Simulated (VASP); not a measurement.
# SnBrCl3 (P6_3/mmc) in VASP: single point with PBE

Aim: the single point of SnBrCl3 with PBE.

Program: VASP 6.6.1. These are calculated values, not measurements. Logs are shortened: lines on timing, memory, paths and dates and some standing lists are left out, and cuts for length are marked.

## Step 1: The cell of the first run

The structure is hexagonal, space group P6_3/mmc (No. 194). Conventional cell: a = 7.375 Å, b = 7.375 Å, c = 6.530 Å, α = 90.00°, β = 90.00°, γ = 120.00°. Sn (site symmetry -3m) has 6 Cl at 2.58 Å and 2 Sn at 3.27 Å within 3.4 Å. Br (site symmetry -6m2) has 12 Cl at 3.69 to 3.97 Å and 6 Sn at 4.56 Å within 4.8 Å. Within 3.5 Å of Cl (site symmetry mm2) lie 2 Sn at 2.58 Å and 2 Cl at 3.47 Å.

The cell was generated, and may not be a known phase.

## Step 2: Single point, PBE

File INCAR:

```
SYSTEM = SnBrCl3
PREC     = Accurate       ! precision mode
ENCUT    = 500            ! plane-wave cutoff, eV
EDIFF    = 1E-6           ! SCF threshold, eV
ISMEAR   = 0              ! smearing method
SIGMA    = 0.15           ! smearing width, eV
LREAL    = .False.        ! projectors in reciprocal space
LASPH    = .True.         ! aspherical terms in the spheres
NELM     = 120            ! most SCF steps
ALGO     = Normal         ! electronic algorithm
ISIF     = 2              ! what is computed and relaxed
LWAVE    = .False.        ! write WAVECAR
LCHARG   = .False.        ! write CHGCAR
GGA      = PE             ! functional
NBANDS   = 53             ! bands
GGA_COMPAT= .False.
```

File KPOINTS:

```
regular mesh
0
Gamma
  2 2 2
  0 0 0
```

File POSCAR:

```
SnBrCl3
1.0
    7.3749637520      0.0000000000      0.0000000000
   -3.6874818760      6.3869059612      0.0000000000
    0.0000000000      0.0000000000      6.5304126229
Sn Br Cl
2 2 6
Direct
    0.0000000000      0.0000000000      0.0000000000
    0.0000000000      0.0000000000      0.5000000000
    0.3333333333      0.6666666667      0.7500000000
    0.6666666667      0.3333333333      0.2500000000
    0.8432348638      0.1567651362      0.7500000000
    0.6864697276      0.8432348638      0.2500000000
    0.1567651362      0.3135302724      0.2500000000
    0.8432348638      0.6864697276      0.7500000000
    0.1567651362      0.8432348638      0.2500000000
    0.3135302724      0.1567651362      0.7500000000
```

Potentials or basis: VASP PAW PBE potentials, release 64 (Sn_d, Br, Cl).

Started as:

```sh
> cat potpaw_PBE.64/Sn_d/POTCAR potpaw_PBE.64/Br/POTCAR potpaw_PBE.64/Cl/POTCAR > POTCAR
> mpirun -np 1 vasp_std > vasp.out
```

OUTCAR:

```text
SYSTEM = SnBrCl3
   PREC = Accurate
   ENCUT = 500
   EDIFF = 1E-6
   ISMEAR = 0
   LREAL = .False.
   LASPH = .True.
   NELM = 120
   ISIF = 2
   GGA = PE

 ion  position               nearest neighbor table
   1  0.000  0.000  0.000-   7 2.58   8 2.58   5 2.58   6 2.58   9 2.58  10 2.58   2 3.27   2 3.27

   2  0.000  0.000  0.500-   7 2.58   8 2.58   5 2.58   6 2.58   9 2.58  10 2.58   1 3.27   1 3.27

   3  0.333  0.667  0.750-
   4  0.667  0.333  0.250-
   5  0.843  0.157  0.750-   1 2.58   2 2.58
   6  0.686  0.843  0.250-   1 2.58   2 2.58
   7  0.157  0.314  0.250-   1 2.58   2 2.58
   8  0.843  0.686  0.750-   1 2.58   2 2.58
   9  0.157  0.843  0.250-   1 2.58   2 2.58
  10  0.314  0.157  0.750-   1 2.58   2 2.58

  LATTYP: Found a hexagonal cell.
 ALAT       =     7.3749637520
 C/A-ratio  =     0.8854840298

  Lattice vectors:

 A1 = (   7.3749637520,   0.0000000000,   0.0000000000)
 A2 = (  -3.6874818760,   6.3869059612,   0.0000000000)
 A3 = (   0.0000000000,   0.0000000000,   6.5304126229)

Analysis of symmetry for initial positions (statically):
=====================================================================
 Subroutine PRICEL returns:
 Original cell was already a primitive cell.

 Routine SETGRP: Setting up the symmetry group for a
 hexagonal supercell.

 Subroutine GETGRP returns: Found 24 space group operations
 (whereof 12 operations were pure point group operations)
 out of a pool of 24 trial point group operations.

The static configuration has the point symmetry D_3d.
 The point group associated with its full space group is D_6h.

Analysis of symmetry for dynamics (positions and initial velocities):
=====================================================================
 Subroutine PRICEL returns:
 Original cell was already a primitive cell.

 Routine SETGRP: Setting up the symmetry group for a
 hexagonal supercell.

 Subroutine GETGRP returns: Found 24 space group operations
 (whereof 12 operations were pure point group operations)
 out of a pool of 24 trial point group operations.

The dynamic configuration has the point symmetry D_3d.
 The point group associated with its full space group is D_6h.

 Subroutine INISYM returns: Found 24 space group operations
 (whereof 12 operations are pure point group operations),
 and found     1 'primitive' translations

----------------------------------------------------------------------------------------

                                     Primitive cell

  volume of cell :     307.6033

  direct lattice vectors                    reciprocal lattice vectors
     7.374963752  0.000000000  0.000000000     0.135593887  0.078285167  0.000000000
    -3.687481876  6.386905961  0.000000000     0.000000000  0.156570334  0.000000000
     0.000000000  0.000000000  6.530412623     0.000000000  0.000000000  0.153129681

  length of vectors
     7.374963752  7.374963752  6.530412623     0.156570334  0.156570334  0.153129681

  position of ions in fractional coordinates (direct lattice)
     0.000000000  0.000000000  0.000000000
     0.000000000  0.000000000  0.500000000
     0.333333333  0.666666667  0.750000000
     0.666666667  0.333333333  0.250000000
     0.843234864  0.156765136  0.750000000
     0.686469728  0.843234864  0.250000000
     0.156765136  0.313530272  0.250000000
     0.843234864  0.686469728  0.750000000
     0.156765136  0.843234864  0.250000000
     0.313530272  0.156765136  0.750000000

  ion indices of the primitive-cell ions
   primitive index   ion index
                 1           1
                 2           2
                 3           3
                 4           4
                 5           5
                 6           6
                 7           7
                 8           8
                 9           9
                10          10

----------------------------------------------------------------------------------------

 KPOINTS: regular mesh

Automatic generation of k-mesh.
 Grid dimensions read from file:
 generate k-points for:    2    2    2

 Generating k-lattice:

  Cartesian coordinates                     Fractional coordinates (reciprocal lattice)
     0.067796943  0.039142584  0.000000000     0.500000000  0.000000000  0.000000000
     0.000000000  0.078285167  0.000000000     0.000000000  0.500000000  0.000000000
     0.000000000  0.000000000  0.076564840     0.000000000  0.000000000  0.500000000

  Length of vectors
     0.078285167  0.078285167  0.076564840

  Shift w.r.t. Gamma in fractional coordinates (k-lattice)
     0.000000000  0.000000000  0.000000000

 Subroutine IBZKPT returns following result:
 ===========================================

 Found      4 irreducible k-points:

 Following reciprocal coordinates:
            Coordinates               Weight
  0.000000  0.000000  0.000000      1.000000
  0.500000  0.000000  0.000000      3.000000
  0.000000  0.000000  0.500000      1.000000
  0.500000  0.000000  0.500000      3.000000
   k-points           NKPTS =      4   k-points in BZ     NKDIM =      4   number of bands    NBANDS=     53
   number of dos      NEDOS =    301   number of ions     NIONS =     10
   total plane-waves  NPLWV = 139968
   dimension x,y,z NGX =    54 NGY =   54 NGZ =   48
   dimension x,y,z NGXF=   108 NGYF=  108 NGZF=   96
   ions per type =               2   2   6
   NGX,Y,Z   is equivalent  to a cutoff of  12.17, 12.17, 12.22 a.u.
   NGXF,Y,Z  is equivalent  to a cutoff of  24.35, 24.35, 24.44 a.u.
 SYSTEM =  SnBrCl3
   PREC   = accura    normal or accurate (medium, high low for compatibility)
   ISTART =      0    job   : 0-new  1-cont  2-samecut
   ICHARG =      2    charge: 1-file 2-atom 10-const
   ISPIN  =      1    spin polarized calculation?
   LNONCOLLINEAR =      F non collinear calculations
   LSORBIT =      F    spin-orbit coupling
   LASPH  =      T    aspherical Exc in radial PAW
   ENCUT  =  500.0 eV  36.75 Ry    6.06 a.u.  13.45 13.45 11.91*2*pi/ulx,y,z
   NELM   =    120;   NELMIN=  2; NELMDL= -5     # of ELM steps
   EDIFF  = 0.1E-05   stopping-criterion for ELM
   LREAL  =      F    real-space projection
   EDIFFG = 0.1E-04   stopping-criterion for IOM
   NSW    =      0    number of steps for IOM
   IBRION =     -1    ionic relax: 0-MD 1-quasi-New 2-CG
   NFREE  =      0    steps in history (QN), initial steepest desc. (CG)
   ISIF   =      2    stress and relaxation
   ISYM   =      2    0-nonsym 1-usesym 2-fastsym
   POTIM  = 0.5000    time-step for ionic-motion
   TEBEG  =    0.0;   TEEND  =   0.0 temperature during run
   PSTRESS=    0.0 pullay stress
   NELECT =      84.0000    total number of electrons
   NUPDOWN=      -1.0000    fix difference up-down
   EMIN   =  10.00;   EMAX   =-10.00  energy-range for DOS
   EFERMI =   0.00;   METHOD = LEGACY
   ISMEAR =     0;   SIGMA  =   0.15  broadening in eV -4-tet -1-fermi 0-gaus
   EFERMI_NEDOS =   21; number of points for ismear=-14 and -15
   IALGO  =     38    algorithm
   IMIX   =      4    mixing-type and parameters
     AMIX     =   0.40;   BMIX     =  1.00
     AMIX_MAG =   1.60;   BMIX_MAG =  1.00
  volume/ion in A,a.u.               =      30.76       207.58
  Fermi-wavevector in a.u.,A,eV,Ry     =   1.062113  2.007103 15.348528  1.128085
  Thomas-Fermi vector in A             =   2.197553
   LORBIT       =      0    0 simple, 1 ext, 2 COOP (PROOUT), +10 PAW based schemes
   GGA     = PE    functional components
   LHFCALC =     F    Hartree Fock is set to
   AEXX    =    0.0000 exact exchange contribution
   IVDW    =     0    specifies the selected vdW correction
   LEPSILON=     F    determine dielectric tensor
   LRPA    =     F    only Hartree local field effects (RPA)
 non-spin polarized calculation
 Gauss-broadening in eV      SIGMA  =   0.15
  energy-cutoff  :      500.00
  volume of cell :      307.60
 maximum number of plane-waves:      7872
 NGX is ok and might be reduce to    54
   NGX = 27   NGY = 27   NGZ = 23

 number of electron      84.0000024 magnetization

 Free energy of the ion-electron system (eV)
  ---------------------------------------------------
  ext. energy  EPLUGINS =         0.00000000
  ---------------------------------------------------
  free energy    TOTEN  =       -26.45549922 eV

  energy without entropy =      -26.29069873  energy(sigma->0) =      -26.37309897

 E-fermi :   1.1432     XC(G=0):  -7.9929

 val. band max:        1.0855419072   @ k =   0.0000   0.0000   0.0000
 cond. band min:       1.1433736144   @ k =   0.5000   0.0000   0.0000
 fundamental gap:      0.0578317072
 Fermi energy:         1.1432208639

 k-point     1 :       0.0000    0.0000    0.0000
  band No.  band energies     occupation
      1     -21.2163      2.00000
      2     -21.2163      2.00000
      3     -21.2139      2.00000
      4     -21.0916      2.00000
      5     -21.0916      2.00000
      6     -21.0697      2.00000
[... 45 lines left out ...]
     52       8.2929      0.00000
     53       8.2929      0.00000

 k-point     2 :       0.5000    0.0000    0.0000
  band No.  band energies     occupation
      1     -21.2164      2.00000
      2     -21.2163      2.00000
      3     -21.2139      2.00000
      4     -21.0916      2.00000
      5     -21.0916      2.00000
      6     -21.0697      2.00000
[... 45 lines left out ...]
     52       8.7922      0.00000
     53       8.8579      0.00000

 k-point     3 :       0.0000    0.0000    0.5000
  band No.  band energies     occupation
      1     -21.1526      2.00000
      2     -21.1526      2.00000
      3     -21.1526      2.00000
      4     -21.1526      2.00000
      5     -21.1072      2.00000
      6     -21.1072      2.00000
[... 45 lines left out ...]
     52       8.2589      0.00000
     53       8.9997      0.00000

 k-point     4 :       0.5000    0.0000    0.5000
  band No.  band energies     occupation
      1     -21.1526      2.00000
      2     -21.1526      2.00000
      3     -21.1526      2.00000
      4     -21.1526      2.00000
      5     -21.1072      2.00000
      6     -21.1072      2.00000
[... 45 lines left out ...]
     52       8.7115      0.00000
     53       9.2154      0.00000

------------------------ aborting loop because EDIFF is reached ----------------------------------------

  FORCE on cell =-STRESS in cart. coord.  units (eV):
  Direction    XX          YY          ZZ          XY          YZ          ZX
  --------------------------------------------------------------------------------------
  -------------------------------------------------------------------------------------
  Total        0.9266168      0.9266168      0.6631564      0.0000000      0.0000000     -0.0000000
  in kB        4.8263598      4.8263598      3.4541049      0.0000000      0.0000000     -0.0000000
  external PRESSURE =       4.3689415 kB  Pullay stress =       0.0000000 kB

 VOLUME and BASIS-vectors are now :
 -----------------------------------------------------------------------------
  energy-cutoff  :      500.00
  volume of cell :      307.60
      direct lattice vectors                 reciprocal lattice vectors
     7.374963752  0.000000000  0.000000000     0.135593887  0.078285167  0.000000000
    -3.687481876  6.386905961  0.000000000     0.000000000  0.156570334  0.000000000
     0.000000000  0.000000000  6.530412623     0.000000000  0.000000000  0.153129681

 POSITION                                       TOTAL-FORCE (eV/Angst)
 -----------------------------------------------------------------------------------
      0.00000      0.00000      0.00000         0.000000     -0.000000      0.000000
      0.00000      0.00000      3.26521         0.000000     -0.000000      0.000000
     -0.00000      4.25794      4.89781         0.000000     -0.000000      0.000000
      3.68748      2.12897      1.63260         0.000000     -0.000000     -0.000000
      5.64076      1.00124      4.89781        -0.004448      0.002568      0.000000
      1.95328      5.38566      1.63260        -0.004448     -0.002568     -0.000000
      0.00000      2.00249      1.63260        -0.000000      0.005136     -0.000000
      3.68748      4.38442      4.89781         0.000000     -0.005136      0.000000
     -1.95328      5.38566      1.63260         0.004448     -0.002568     -0.000000
      1.73421      1.00124      4.89781         0.004448      0.002568      0.000000
 -----------------------------------------------------------------------------------
    total drift:                               -0.000000     -0.000000      0.000000

  FREE ENERGIE OF THE ION-ELECTRON SYSTEM (eV)
  ---------------------------------------------------
  free  energy   TOTEN  =       -26.4554992170 eV

  energy  without entropy=      -26.2906987295  energy(sigma->0) =      -26.37309897
```

Run time: 85 s. Hardware: 1 thread of Intel Xeon 8481C, shared host; peak memory 0.36 GiB.

Results:

* Free energy: -26.4555 eV
* Pressure: 0.4 GPa
* Largest force: 0.005 eV/Å
* Band gap on the k mesh: zero (filled and empty bands touch)

Forces in eV/Å, atoms in the order of the input:
```
Sn   0.000  0.000  0.000
Sn   0.000  0.000  0.000
Br   0.000  0.000  0.000
Br   0.000  0.000  0.000
Cl  -0.004  0.003  0.000
Cl  -0.004 -0.003  0.000
Cl   0.000  0.005  0.000
Cl   0.000 -0.005  0.000
Cl   0.004 -0.003  0.000
Cl   0.004  0.003  0.000
```

Stress tensor (GPa, compression positive):
```
0.48 0.00 0.00
0.00 0.48 0.00
0.00 0.00 0.35
```

Caveat: the k points lie up to 0.49 Å⁻¹ apart; semilocal functionals underestimate gaps, and a narrow one can read as zero; spin-orbit coupling is left out, which moves the levels of the heavy elements.

The gap in the log of VASP goes by the Fermi energy; the results here count the filled bands.